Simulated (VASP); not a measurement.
# Ca2CoO3 (P1) in VASP: single point with PBE+U

Aim: the single point of Ca2CoO3 with PBE+U.

Everything below comes from runs of VASP 6.6.1. Logs are shortened: lines on timing, memory, paths and dates and some standing lists are left out, and cuts for length are marked.

## Step 1: The cell of the first run

The typed cell holds 6 atoms: a = 3.233 Å, b = 3.247 Å, c = 10.679 Å, α = 83.40°, β = 82.63°, γ = 88.82°.

## Step 2: Single point, PBE+U, collinear spin, ferromagnetic start

File POSCAR:

```
Ca2CoO3
1.0
    2.3093130000      2.2621830000     -0.0498830000
    2.3193710000     -2.2728500000     -0.0274530000
    1.6419230000      0.0494340000    -10.5518410000
Co O Ca
1 3 2
Direct
    0.7416680000      0.6500010000      0.4980810000
    0.1176510000      0.1834400000      0.5132610000
    0.8422640000      0.8014800000      0.3361930000
    0.7536750000      0.7034940000      0.6721320000
    0.3061160000      0.3556250000      0.2768980000
    0.1741250000      0.1990600000      0.7330090000
```

File INCAR.step1:

```
PREC     = Accurate       # precision mode
ENCUT    = 520            # plane-wave cutoff, eV
EDIFF    = 1E-6           # SCF threshold, eV
ISMEAR   = -1             # smearing method
SIGMA    = 0.1            # smearing width, eV
LREAL    = F              # projectors in reciprocal space
LASPH    = T              # aspherical terms in the spheres
NELM     = 150            # most SCF steps
ALGO     = Normal         # electronic algorithm
ISIF     = 2              # what is computed and relaxed
LWAVE    = F              # write WAVECAR
LCHARG   = T              # write CHGCAR
ISPIN    = 2              # spin polarisation
MAGMOM   = 3 0 0 0 0 0    # initial moments
LMAXMIX  = 4              # l up to which the mixer works
LDAU     = T              # DFT+U
LDAUTYPE = 2            
LDAUL    = 2 -1 -1        # shell
LDAUU    = 2.28 0 0       # U, eV
LDAUJ    = 0 0 0        
LDAUPRINT= 1            
GGA      = PE             # functional
NBANDS   = 36             # bands
```

File KPOINTS.step1:

```
Automatic mesh
0
Gamma
  6 6 2
  0.5 0.5 0.5
```

File INCAR.step2:

```
PREC     = Accurate       # precision mode
ENCUT    = 520            # plane-wave cutoff, eV
EDIFF    = 1E-6           # SCF threshold, eV
ISMEAR   = -5             # smearing method
SIGMA    = 0.1            # smearing width, eV
LREAL    = F              # projectors in reciprocal space
LASPH    = T              # aspherical terms in the spheres
NELM     = 150            # most SCF steps
ALGO     = Normal         # electronic algorithm
ISIF     = 2              # what is computed and relaxed
LWAVE    = F              # write WAVECAR
LCHARG   = F              # write CHGCAR
ISPIN    = 2              # spin polarisation
MAGMOM   = 3 0 0 0 0 0    # initial moments
LORBIT   = 11             # projections on sites
LMAXMIX  = 4              # l up to which the mixer works
LDAU     = T              # DFT+U
LDAUTYPE = 2            
LDAUL    = 2 -1 -1        # shell
LDAUU    = 2.28 0 0       # U, eV
LDAUJ    = 0 0 0        
LDAUPRINT= 1            
GGA      = PE             # functional
NEDOS    = 2001           # points of the DOS
ICHARG   = 11             # starting density
```

File KPOINTS.step2:

```
Automatic mesh
0
Gamma
  9 9 3
```

Potentials or basis: VASP PAW PBE potentials, release 64 (Co, O, Ca_sv).

Command:

```
cat potpaw_PBE.64/Co/POTCAR potpaw_PBE.64/O/POTCAR potpaw_PBE.64/Ca_sv/POTCAR > POTCAR
cp INCAR.step1 INCAR
cp KPOINTS.step1 KPOINTS
mpirun -np 1 vasp_std > vasp.out
cp INCAR.step2 INCAR
cp KPOINTS.step2 KPOINTS
mpirun -np 1 vasp_std > vasp.out
```

OUTCAR:

```text
PREC = Accurate
   ENCUT = 520
   EDIFF = 1E-6
   ISMEAR = -5
   LREAL = F
   LASPH = T
   NELM = 150
   ISIF = 2
   ISPIN = 2
   LORBIT = 11
   GGA = PE
   ICHARG = 11

 ion  position               nearest neighbor table
   1  0.742  0.650  0.498-   3 1.73   4 1.89   2 1.93   2 2.17   2 2.53   5 3.03   6 3.14   5 3.15

   2  0.118  0.183  0.513-   1 1.93   1 2.17   6 2.38   5 2.52   1 2.53
   3  0.842  0.801  0.336-   1 1.73   5 2.15   5 2.34   5 2.47   5 2.56
   4  0.754  0.703  0.672-   1 1.89   6 2.20   6 2.33   6 2.49   6 2.52
   5  0.306  0.356  0.277-   3 2.15   3 2.34   3 2.47   2 2.52   3 2.56   1 3.03   1 3.15
   6  0.174  0.199  0.733-   4 2.20   4 2.33   2 2.38   4 2.49   4 2.52   1 3.14

  LATTYP: Found a triclinic cell.
 ALAT       =     3.2330924470
 B/A-ratio  =     1.4027126338
 C/A-ratio  =     4.7255823132
 COS(alpha) =     0.0037229405
 COS(beta)  =     0.5216520934
 COS(gamma) =     0.6981782602

  Lattice vectors:

 A1 = (  -2.3093130000,  -2.2621830000,   0.0498830000)
 A2 = (   0.0100580000,  -4.5350330000,   0.0224300000)
 A3 = ( -10.8992910000,  -0.0281000000,  10.7065130000)

Analysis of symmetry for initial positions (statically):
=====================================================================
 Subroutine PRICEL returns:
 Original cell was already a primitive cell.

 Routine SETGRP: Setting up the symmetry group for a
 triclinic supercell.

 Subroutine GETGRP returns: Found  1 space group operations
 (whereof  1 operations were pure point group operations)
 out of a pool of  2 trial point group operations.

The static configuration has the point symmetry C_1 .

Analysis of symmetry for dynamics (positions and initial velocities):
=====================================================================
 Subroutine PRICEL returns:
 Original cell was already a primitive cell.

 Routine SETGRP: Setting up the symmetry group for a
 triclinic supercell.

 Subroutine GETGRP returns: Found  1 space group operations
 (whereof  1 operations were pure point group operations)
 out of a pool of  2 trial point group operations.

The dynamic configuration has the point symmetry C_1 .

Analysis of structural, dynamic, and magnetic symmetry:
=====================================================================
 Subroutine PRICEL returns:
 Original cell was already a primitive cell.

 Routine SETGRP: Setting up the symmetry group for a
 triclinic supercell.

 Subroutine GETGRP returns: Found  1 space group operations
 (whereof  1 operations were pure point group operations)
 out of a pool of  2 trial point group operations.

The overall configuration has the point symmetry C_1 .

 Subroutine INISYM returns: Found  1 space group operations
 (whereof  1 operations are pure point group operations),
 and found     1 'primitive' translations

----------------------------------------------------------------------------------------

                                     Primitive cell

  volume of cell :     110.4568

  direct lattice vectors                    reciprocal lattice vectors
     2.309313000  2.262183000 -0.049883000     0.217135631  0.221159370  0.034823571
     2.319371000 -2.272850000 -0.027453000     0.216082011 -0.219865120  0.032593479
     1.641923000  0.049434000-10.551841000    -0.001588678 -0.000473485 -0.095019617

  length of vectors
[... 100 lines left out ...]
   POTIM  = 0.5000    time-step for ionic-motion
   TEBEG  =    0.0;   TEEND  =   0.0 temperature during run
   PSTRESS=    0.0 pullay stress
   NELECT =      47.0000    total number of electrons
   NUPDOWN=      -1.0000    fix difference up-down
   EMIN   =  10.00;   EMAX   =-10.00  energy-range for DOS
   EFERMI =   0.00;   METHOD = LEGACY
   ISMEAR =    -5;   SIGMA  =   0.10  broadening in eV -4-tet -1-fermi 0-gaus
   EFERMI_NEDOS =   21; number of points for ismear=-14 and -15
   IALGO  =     38    algorithm
   IMIX   =      4    mixing-type and parameters
     AMIX     =   0.40;   BMIX     =  1.00
     AMIX_MAG =   1.60;   BMIX_MAG =  1.00
  volume/ion in A,a.u.               =      18.41       124.23
  Fermi-wavevector in a.u.,A,eV,Ry     =   1.231336  2.326888 20.628999  1.516189
  Thomas-Fermi vector in A             =   2.366150
   LORBIT       =     11    0 simple, 1 ext, 2 COOP (PROOUT), +10 PAW based schemes
 LDA+U is selected, type is set to LDAUTYPE =  2
   angular momentum for each species LDAUL =     2   -1   -1
   U (eV)           for each species LDAUU =   2.3  0.0  0.0
   J (eV)           for each species LDAUJ =   0.0  0.0  0.0
   GGA     = PE    functional components
   LHFCALC =     F    Hartree Fock is set to
   AEXX    =    0.0000 exact exchange contribution
   IVDW    =     0    specifies the selected vdW correction
   LEPSILON=     F    determine dielectric tensor
   LRPA    =     F    only Hartree local field effects (RPA)
 spin polarized calculation
 Fermi weights with tetrahedron method with Bloechl corrections
  energy-cutoff  :      520.00
  volume of cell :      110.46
 maximum number of plane-waves:      3008

atom =   1  type =  1  l = 2

 onsite density matrix

spin component  1

  0.9620  0.0001  0.0067 -0.0009  0.0009
  0.0001  0.9835 -0.0002 -0.0042  0.0013
  0.0067 -0.0002  0.9549 -0.0014 -0.0016
 -0.0009 -0.0042 -0.0014  0.9720  0.0001
  0.0009  0.0013 -0.0016  0.0001  0.9803

spin component  2

  0.8976 -0.1495 -0.0856  0.0010 -0.0167
 -0.1495  0.1762  0.0179 -0.0720  0.0073
 -0.0856  0.0179  0.3557  0.0330  0.0492
  0.0010 -0.0720  0.0330  0.7444  0.0905
 -0.0167  0.0073  0.0492  0.0905  0.1821

 occupancies and eigenvectors

  o =  0.1319  v =  0.0000  0.0000  0.0000  0.0000  0.0000  0.1681  0.8729  0.0640  0.1615 -0.4238      0.0000  0.0000  0.0000  0.0000  0.0000  0.0000  0.0000  0.0000  0.0000  0.0000
  o =  0.1647  v =  0.0000  0.0000  0.0000  0.0000  0.0000  0.0833  0.4340 -0.2151 -0.0695  0.8681      0.0000  0.0000  0.0000  0.0000  0.0000  0.0000  0.0000  0.0000  0.0000  0.0000
  o =  0.3479  v =  0.0000  0.0000  0.0000  0.0000  0.0000  0.1608  0.0196  0.9580 -0.1227  0.2023      0.0000  0.0000  0.0000  0.0000  0.0000  0.0000  0.0000  0.0000  0.0000  0.0000
  o =  0.7701  v =  0.0000  0.0000  0.0000  0.0000  0.0000  0.0405  0.1032 -0.1004 -0.9760 -0.1585      0.0000  0.0000  0.0000  0.0000  0.0000  0.0000  0.0000  0.0000  0.0000  0.0000
  o =  0.9415  v =  0.0000  0.0000  0.0000  0.0000  0.0000 -0.9681  0.1965  0.1476 -0.0391  0.0281      0.0000  0.0000  0.0000  0.0000  0.0000  0.0000  0.0000  0.0000  0.0000  0.0000
  o =  0.9506  v =  0.5120 -0.0082 -0.8560 -0.0351 -0.0618  0.0000  0.0000  0.0000  0.0000  0.0000      0.0000  0.0000  0.0000  0.0000  0.0000  0.0000  0.0000  0.0000  0.0000  0.0000
  o =  0.9656  v =  0.8322  0.0601  0.4869  0.2582 -0.0034  0.0000  0.0000  0.0000  0.0000  0.0000      0.0000  0.0000  0.0000  0.0000  0.0000  0.0000  0.0000  0.0000  0.0000  0.0000
  o =  0.9710  v = -0.2105  0.3144 -0.1615  0.9091 -0.0658  0.0000  0.0000  0.0000  0.0000  0.0000      0.0000  0.0000  0.0000  0.0000  0.0000  0.0000  0.0000  0.0000  0.0000  0.0000
  o =  0.9802  v =  0.0148 -0.2167 -0.0643  0.1367  0.9644  0.0000  0.0000  0.0000  0.0000  0.0000      0.0000  0.0000  0.0000  0.0000  0.0000  0.0000  0.0000  0.0000  0.0000  0.0000
  o =  0.9852  v = -0.0256 -0.9222 -0.0005  0.2949 -0.2487  0.0000  0.0000  0.0000  0.0000  0.0000      0.0000  0.0000  0.0000  0.0000  0.0000  0.0000  0.0000  0.0000  0.0000  0.0000

 number of electron      47.0000011 magnetization       2.9694030

 Free energy of the ion-electron system (eV)
  ---------------------------------------------------
  ext. energy  EPLUGINS =         0.00000000
  ---------------------------------------------------
  free energy    TOTEN  =       -34.25163259 eV

  energy without entropy =      -34.25163259  energy(sigma->0) =      -34.25163259

 E-fermi :   2.8351     XC(G=0):  -8.7074

 val. band max:        2.8565834855   @ k =  -0.4444  -0.1111   0.3333
 cond. band min:       2.7768245889   @ k =   0.2222   0.1111   0.0000
 fundamental gap:     -0.0797588965
 Fermi energy:         2.8350527564

 spin component 1

 k-point     1 :       0.0000    0.0000    0.0000
  band No.  band energies     occupation
      1     -37.7851      1.00000
      2     -37.2154      1.00000
      3     -19.0409      1.00000
      4     -18.6815      1.00000
      5     -18.6120      1.00000
      6     -18.4872      1.00000
[... 1577 lines left out ...]
     29       6.5555      0.00000
     30       7.2301      0.00000

 [... further k-points ...]

------------------------ aborting loop because EDIFF is reached ----------------------------------------

  FORCE on cell =-STRESS in cart. coord.  units (eV):
  Direction    XX          YY          ZZ          XY          YZ          ZX
  --------------------------------------------------------------------------------------
  -------------------------------------------------------------------------------------
  Total        3.7809464      6.1595823      7.9136467     -0.7111969      0.3614394      1.7721626
  in kB       54.8426733     89.3448141    114.7875398    -10.3159196      5.2426824     25.7052397
  external PRESSURE =      86.3250091 kB  Pullay stress =       0.0000000 kB

 VOLUME and BASIS-vectors are now :
 -----------------------------------------------------------------------------
  energy-cutoff  :      520.00
  volume of cell :      110.46
      direct lattice vectors                 reciprocal lattice vectors
     2.309313000  2.262183000 -0.049883000     0.217135631  0.221159370  0.034823571
     2.319371000 -2.272850000 -0.027453000     0.216082011 -0.219865120  0.032593479
     1.641923000  0.049434000-10.551841000    -0.001588678 -0.000473485 -0.095019617

 POSITION                                       TOTAL-FORCE (eV/Angst)
 -----------------------------------------------------------------------------------
      4.03815      0.22506     -5.31051         0.462165     -0.089291     -3.300917
      1.53989     -0.12541     -5.42675         1.571357      0.524727      1.242164
      4.35598      0.10033     -3.61147        -0.372769     -1.260881      4.762003
      4.47572      0.13924     -7.14914        -1.461574     -0.926490     -2.989222
      1.98639     -0.10210     -2.94682        -0.095850      1.087725     -1.471875
      2.06735     -0.02230     -7.74875        -0.103329      0.664209      1.757847
 -----------------------------------------------------------------------------------
    total drift:                               -0.031526     -0.009887      0.026921

  FREE ENERGIE OF THE ION-ELECTRON SYSTEM (eV)
  ---------------------------------------------------
  free  energy   TOTEN  =       -34.2516325874 eV

  energy  without entropy=      -34.2516325874  energy(sigma->0) =      -34.25163259

 total charge

# of ion       s       p       d       tot
------------------------------------------
    1        0.400   0.537   7.194   8.131
    2        1.570   3.396   0.000   4.966
    3        1.564   3.503   0.000   5.067
    4        1.563   3.450   0.000   5.013
    5        2.043   5.861   0.315   8.219
    6        2.043   5.859   0.316   8.219
--------------------------------------------------
tot          9.183  22.606   7.826  39.614

 magnetization (x)

# of ion       s       p       d       tot
------------------------------------------
    1        0.027   0.030   2.467   2.524
    2        0.014   0.190   0.000   0.203
    3        0.004   0.064   0.000   0.068
    4        0.005   0.051   0.000   0.056
    5        0.002   0.002   0.001   0.005
    6        0.002   0.002   0.003   0.007
--------------------------------------------------
tot          0.053   0.340   2.471   2.864
```

Run time: 23 min. Hardware: 1 thread of AMD EPYC 7R43 (Zen 3), shared host; peak memory 0.65 GiB.

Results:

```yaml
Net_moment: 2.97 μB per cell
Site_moments: Co +2.52; O +0.20, +0.07, +0.06; Ca +0.01 μB
Valence_electrons_inside_the_program's_atomic_spheres: Co 8.13; O 4.97, 5.07, 5.01; Ca 8.22
```

Eigenvalues of the final occupation matrices:
```csv
site,spin,trace,eigenvalues
site 1 d,1,4.85,0.95 0.97 0.97 0.98 0.99
site 1 d,2,2.36,0.13 0.16 0.35 0.77 0.94
```

Caveat: a cell with one magnetic atom can't hold antiferromagnetic order, which such compounds often take; tetrahedron occupations give inexact forces and stress in metals. The state reached can hang on the start; a lower one may exist.
